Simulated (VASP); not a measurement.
# GaO4: single point with PBE

Crystal: GaO4.

```
Ga O
1.0
    -1.91402    1.91402    3.50663
     1.91402   -1.91402    3.50663
     1.91402    1.91402   -3.50663
Ga O
1 4
Direct
  0.00000 0.00000 0.00000
  0.74815 0.74815 0.00000
  0.50000 0.00000 0.50000
  0.00000 0.50000 0.50000
  0.25185 0.25185 0.00000
```

The cell was generated, and may not be a known phase.

```yaml
Program: VASP 6.6.1
Task: single point
Functional: PBE
Potentials_or_basis: VASP PAW PBE potentials, release 64 (Ga_d, O)
Cutoff: 600 eV
k_mesh: 6 × 6 × 6
Occupations: gaussian, width 0.1 eV
Spin: no spin polarisation
```

```
Pressure               : 14.2 GPa
Largest force          : 3.298 eV/Å
Band gap on the k mesh : zero (an odd number of electrons rules out a gap without spin polarisation)
```

Forces on the atoms (eV/Å):
```
Ga   0.000  0.000  0.000
O    0.000  0.000 -3.298
O    0.000  0.000  0.000
O    0.000  0.000  0.000
O    0.000  0.000  3.298
```

Stress tensor (GPa, compression positive):
```
 7.87  0.00  0.00
 0.00  7.87  0.00
 0.00  0.00 26.83
```

Levels at points of the mesh, in eV from the Fermi level:
```tsv
k point	band 16	band 17	band 18	band 19	band 20	band 21	band 22	band 23
(0.00, 0.00, 0.00)	-1.16	-1.15	-1.15	0.40	0.55	0.55	7.38	12.99
(0.50, 0.00, 0.00)	-0.64	-0.47	-0.22	-0.11	0.06	0.28	10.34	13.10
(0.50, 0.50, 0.00)	-0.44	0.00	0.25	0.25	0.46	0.61	11.41	12.43
(0.50, 0.50, 0.50)	-1.25	-0.66	-0.20	-0.20	-0.01	-0.01	8.06	14.03
```

Run time: 80 s on 1 thread of Intel Xeon 8481C, on a shared host, peak memory 0.22 GiB.

Caveat: the stress differs along the axes, from 8 to 27 GPa; an odd number of electrons without spin polarisation forces a metal; a magnetic or distorted state may lie lower.
